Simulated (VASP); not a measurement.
TiAl:

```
CELL_PARAMETERS angstrom
3.17906 0.00000 0.00000
0.00000 3.17906 0.00000
0.00000 0.00000 3.17906
ATOMIC_POSITIONS crystal
Ti 0.00000 0.00000 0.00000
Al 0.50000 0.50000 0.50000
```

| Quantity | Value |
| --- | --- |
| Program | VASP 6.6.1 |
| Task | relaxation of cell and atoms |
| Functional | LDA |
| Potentials or basis | VASP PAW LDA potentials, release 64 (Ti_sv, Al) |
| Cutoff | 500 eV |
| k mesh | 14 × 14 × 14 |
| Occupations | gaussian, width 0.1 eV |
| Spin | no spin polarisation |

At the start: pressure -5.8 GPa; volume 16.06 Å³/atom.

Problem. How do energy, volume and symmetry change on relaxing?

Solution. Over 3 steps the energy falls by 15.0 meV/atom and the volume is 15.27 Å³/atom (-5.0 %); space group Pm-3m (No. 221, to 0.1 Å) before and after.

The path:
| step | energy change (eV) | largest force (eV/Å) | pressure (GPa) | volume (Å³) |
| --- | --- | --- | --- | --- |
| 1 | 0.0000 | 0.0000 | -5.76 | 32.13 |
| 2 | -0.0160 | 0.0000 | 4.53 | 29.52 |
| 3 | -0.0299 | 0.0000 | -0.01 | 30.54 |

Final structure:
```
Ti Al
1.0
     3.12569    0.00000    0.00000
     0.00000    3.12569    0.00000
     0.00000    0.00000    3.12569
Ti Al
1 1
Cartesian
  0.0000 0.0000 0.0000
  1.5628 1.5628 1.5628
```

The LDA cell relaxation behind this (2 atoms in its input) took 2.1 min of wall time on one MPI rank of Intel Xeon 8481C. The command was `mpirun -np 1 vasp_std > vasp.out`. The host was shared with other jobs, which can slow a run.
